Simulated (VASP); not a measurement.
# Cd2Te (I4/mcm) in VASP: single point with PBE

Aim: the single point of Cd2Te with PBE.

Everything below comes from runs of VASP 6.6.1. Logs are shortened: lines on timing, memory, paths and dates and some standing lists are left out, and cuts for length are marked.

## 1. The cell of the first run

Symmetry: I4/mcm, No. 140, tetragonal system. Conventional cell: a = 7.480 Å, b = 7.480 Å, c = 6.361 Å, α = 90.00°, β = 90.00°, γ = 90.00°. Within 3.8 Å of Cd (site symmetry m2m) lie 5 Cd at 2.82 to 3.75 Å and 4 Te at 3.32 Å. Within 4.2 Å of Te (site symmetry 422) lie 2 Te at 3.18 Å and 8 Cd at 3.32 Å.

The cell was generated, and may not be a known phase.

## 2. Single point, PBE

Input file INCAR:

```
SYSTEM = Cd2Te
PREC = Accurate ; ENCUT = 500
EDIFF = 1E-6 ; ISMEAR = 0
SIGMA = 0.2 ; LREAL = .False.
LASPH = .True. ; NELM = 120
ALGO = Normal ; ISIF = 2
LWAVE = .False. ; LCHARG = .False.
GGA = PE ; NBANDS = 39
GGA_COMPAT = .False.
```

Input file KPOINTS:

```
Automatic mesh
0
Gamma
  4 4 4
  0 0 0
```

Input file POSCAR:

```
Cd2Te
1.0
   -3.7401484416      3.7401484416      3.1805126421
    3.7401484416     -3.7401484416      3.1805126421
    3.7401484416      3.7401484416     -3.1805126421
Cd Te
4 2
Direct
    0.6333068906      0.8666931094      0.5000000000
    0.8666931094      0.3666931094      0.2333862187
    0.3666931094      0.1333068906      0.5000000000
    0.1333068906      0.6333068906      0.7666137813
    0.2500000000      0.2500000000      0.0000000000
    0.7500000000      0.7500000000      0.0000000000
```

Potentials or basis: VASP PAW PBE potentials, release 64 (Cd, Te).

Command:

```sh
cat potpaw_PBE.64/Cd/POTCAR potpaw_PBE.64/Te/POTCAR > POTCAR
mpirun -np 1 vasp_std > vasp.out
```

OUTCAR:

```text
SYSTEM = Cd2Te
   PREC = Accurate
   ENCUT = 500
   EDIFF = 1E-6
   ISMEAR = 0
   LREAL = .False.
   LASPH = .True.
   NELM = 120
   ISIF = 2
   GGA = PE

 ion  position               nearest neighbor table
   1  0.633  0.867  0.500-   3 2.82   5 3.32   6 3.32   6 3.32   5 3.32   4 3.75   2 3.75   4 3.75
                             2 3.75
   2  0.867  0.367  0.233-   4 2.82   5 3.32   6 3.32   6 3.32   5 3.32   3 3.75   1 3.75   3 3.75
                             1 3.75
   3  0.367  0.133  0.500-   1 2.82   6 3.32   5 3.32   5 3.32   6 3.32   4 3.75   2 3.75   2 3.75
                             4 3.75
   4  0.133  0.633  0.767-   2 2.82   6 3.32   5 3.32   5 3.32   6 3.32   1 3.75   3 3.75   3 3.75
                             1 3.75
   5  0.250  0.250  0.000-   6 3.18   6 3.18   2 3.32   4 3.32   4 3.32   2 3.32   3 3.32   1 3.32
                             1 3.32   3 3.32
   6  0.750  0.750  0.000-   5 3.18   5 3.18   2 3.32   4 3.32   4 3.32   2 3.32   1 3.32   3 3.32
                             1 3.32   3 3.32

  LATTYP: Found a body centered tetragonal cell.
 ALAT       =     7.4802968832
 C/A-ratio  =     0.8503706983

  Lattice vectors:

 A1 = (  -3.7401484416,   3.7401484416,   3.1805126421)
 A2 = (   3.7401484416,  -3.7401484416,   3.1805126421)
 A3 = (   3.7401484416,   3.7401484416,  -3.1805126421)

Analysis of symmetry for initial positions (statically):
=====================================================================
 Subroutine PRICEL returns:
 Original cell was already a primitive cell.

 Routine SETGRP: Setting up the symmetry group for a
 body centered tetragonal supercell.

 Subroutine GETGRP returns: Found 16 space group operations
 (whereof  8 operations were pure point group operations)
 out of a pool of 16 trial point group operations.

The static configuration has the point symmetry C_4h.
 The point group associated with its full space group is D_4h.

Analysis of symmetry for dynamics (positions and initial velocities):
=====================================================================
 Subroutine PRICEL returns:
 Original cell was already a primitive cell.

 Routine SETGRP: Setting up the symmetry group for a
 body centered tetragonal supercell.

 Subroutine GETGRP returns: Found 16 space group operations
 (whereof  8 operations were pure point group operations)
 out of a pool of 16 trial point group operations.

The dynamic configuration has the point symmetry C_4h.
 The point group associated with its full space group is D_4h.
[... 97 lines left out ...]
   EDIFFG = 0.1E-04   stopping-criterion for IOM
   NSW    =      0    number of steps for IOM
   IBRION =     -1    ionic relax: 0-MD 1-quasi-New 2-CG
   NFREE  =      0    steps in history (QN), initial steepest desc. (CG)
   ISIF   =      2    stress and relaxation
   ISYM   =      2    0-nonsym 1-usesym 2-fastsym
   POTIM  = 0.5000    time-step for ionic-motion
   TEBEG  =    0.0;   TEEND  =   0.0 temperature during run
   PSTRESS=    0.0 pullay stress
   NELECT =      60.0000    total number of electrons
   NUPDOWN=      -1.0000    fix difference up-down
   EMIN   =  10.00;   EMAX   =-10.00  energy-range for DOS
   EFERMI =   0.00;   METHOD = LEGACY
   ISMEAR =     0;   SIGMA  =   0.20  broadening in eV -4-tet -1-fermi 0-gaus
   EFERMI_NEDOS =   21; number of points for ismear=-14 and -15
   IALGO  =     38    algorithm
   IMIX   =      4    mixing-type and parameters
     AMIX     =   0.40;   BMIX     =  1.00
     AMIX_MAG =   1.60;   BMIX_MAG =  1.00
  volume/ion in A,a.u.               =      29.66       200.16
  Fermi-wavevector in a.u.,A,eV,Ry     =   1.139411  2.153174 17.663857  1.298257
  Thomas-Fermi vector in A             =   2.276114
   LORBIT       =      0    0 simple, 1 ext, 2 COOP (PROOUT), +10 PAW based schemes
   GGA     = PE    functional components
   LHFCALC =     F    Hartree Fock is set to
   AEXX    =    0.0000 exact exchange contribution
   IVDW    =     0    specifies the selected vdW correction
   LEPSILON=     F    determine dielectric tensor
   LRPA    =     F    only Hartree local field effects (RPA)
 non-spin polarized calculation
 Gauss-broadening in eV      SIGMA  =   0.20
  energy-cutoff  :      500.00
  volume of cell :      177.97
 maximum number of plane-waves:      4535
 NGX is ok and might be reduce to    48

 number of electron      60.0000007 magnetization

 Free energy of the ion-electron system (eV)
  ---------------------------------------------------
  ext. energy  EPLUGINS =         0.00000000
  ---------------------------------------------------
  free energy    TOTEN  =        -8.98129455 eV

  energy without entropy =       -8.92959722  energy(sigma->0) =       -8.95544589

 E-fermi :   3.5009     XC(G=0):  -9.5036

 val. band max:        3.4152234907   @ k =   0.5000   0.5000   0.2500
 cond. band min:       3.5270535463   @ k =   0.2500  -0.0000   0.0000
 fundamental gap:      0.1118300556
 Fermi energy:         3.5008884187

 k-point     1 :       0.0000    0.0000    0.0000
  band No.  band energies     occupation
      1      -9.2424      2.00000
      2      -7.2493      2.00000
      3      -5.6561      2.00000
      4      -5.6497      2.00000
      5      -5.5012      2.00000
      6      -5.5012      2.00000
[... 535 lines left out ...]
     38       7.5301      0.00000
     39       8.9285      0.00000

------------------------ aborting loop because EDIFF is reached ----------------------------------------

  FORCE on cell =-STRESS in cart. coord.  units (eV):
  Direction    XX          YY          ZZ          XY          YZ          ZX
  --------------------------------------------------------------------------------------
  -------------------------------------------------------------------------------------
  Total       -0.2723196     -0.2723196      0.3057880      0.0000000      0.0000000      0.0000000
  in kB       -2.4516286     -2.4516286      2.7529371      0.0000000      0.0000000      0.0000000
  external PRESSURE =      -0.7167734 kB  Pullay stress =       0.0000000 kB

 VOLUME and BASIS-vectors are now :
 -----------------------------------------------------------------------------
  energy-cutoff  :      500.00
  volume of cell :      177.97
      direct lattice vectors                 reciprocal lattice vectors
    -3.740148442  3.740148442  3.180512642     0.000000000  0.133684534  0.157207361
     3.740148442 -3.740148442  3.180512642     0.133684534  0.000000000  0.157207361
     3.740148442  3.740148442 -3.180512642     0.133684534  0.133684534  0.000000000

 POSITION                                       TOTAL-FORCE (eV/Angst)
 -----------------------------------------------------------------------------------
      2.74297      0.99718      3.18051        -0.009487      0.009487      0.000000
     -0.99718      2.74297      3.18051        -0.009487     -0.009487      0.000000
      0.99718      2.74297      0.00000         0.009487     -0.009487      0.000000
      4.73732      0.99718     -0.00000         0.009487      0.009487     -0.000000
      0.00000      0.00000      1.59026        -0.000000     -0.000000      0.000000
      0.00000      0.00000      4.77077        -0.000000     -0.000000      0.000000
 -----------------------------------------------------------------------------------
    total drift:                                0.000000      0.000000      0.000000

  FREE ENERGIE OF THE ION-ELECTRON SYSTEM (eV)
  ---------------------------------------------------
  free  energy   TOTEN  =        -8.9812945531 eV

  energy  without entropy=       -8.9295972193  energy(sigma->0) =       -8.95544589
```

OSZICAR:

```text
N       E                     dE             d eps       ncg     rms          rms(c)
DAV:   1     0.397963517645E+03    0.39796E+03   -0.28048E+04  1014   0.136E+03
DAV:   2     0.947038197795E+01   -0.38849E+03   -0.37601E+03  1119   0.346E+02
DAV:   3    -0.913262748158E+01   -0.18603E+02   -0.18377E+02  1163   0.760E+01
DAV:   4    -0.932761070876E+01   -0.19498E+00   -0.19461E+00  1172   0.646E+00
DAV:   5    -0.932951696110E+01   -0.19063E-02   -0.19062E-02  1163   0.633E-01    0.111E+01
DAV:   6    -0.899041788188E+01    0.33910E+00   -0.11048E+00  1028   0.580E+00    0.707E+00
DAV:   7    -0.898153644383E+01    0.88814E-02   -0.16725E-01  1105   0.166E+00    0.214E+00
DAV:   8    -0.898099695904E+01    0.53948E-03   -0.82865E-03  1115   0.520E-01    0.416E-01
DAV:   9    -0.898122458573E+01   -0.22763E-03   -0.12038E-03  1112   0.172E-01    0.813E-02
DAV:  10    -0.898129544059E+01   -0.70855E-04   -0.26755E-04  1147   0.892E-02    0.377E-02
DAV:  11    -0.898129407608E+01    0.13645E-05   -0.26181E-05  1091   0.240E-02    0.249E-02
DAV:  12    -0.898129516744E+01   -0.10914E-05   -0.33473E-06  1037   0.925E-03    0.948E-03
DAV:  13    -0.898129455315E+01    0.61429E-06   -0.50697E-07   598   0.254E-03
   1 F= -.89812946E+01 E0= -.89554459E+01  d E =-.516973E-01
```

Run time: 91 s. Hardware: 1 thread of Intel Xeon (Emerald Rapids), shared host; peak memory 0.35 GiB.

What came out:

```yaml
Free_energy: -8.9813 eV
Pressure: -0.1 GPa
Largest_force: 0.013 eV/Å
Band_gap_on_the_k_mesh: zero (bands 30 and 31 overlap by 1.02 eV)
```

Forces in eV/Å, atoms in the order of the input:
```
Cd  -0.009  0.009  0.000
Cd  -0.009 -0.009  0.000
Cd   0.009 -0.009  0.000
Cd   0.009  0.009  0.000
Te   0.000  0.000  0.000
Te   0.000  0.000  0.000
```

Stress tensor (GPa, compression positive):
```
-0.25  0.00  0.00
 0.00 -0.25  0.00
 0.00  0.00  0.28
```

Caveat: spin-orbit coupling is left out, which moves the levels of the heavy elements.

The gap in the log of VASP goes by the Fermi energy; the results here count the filled bands.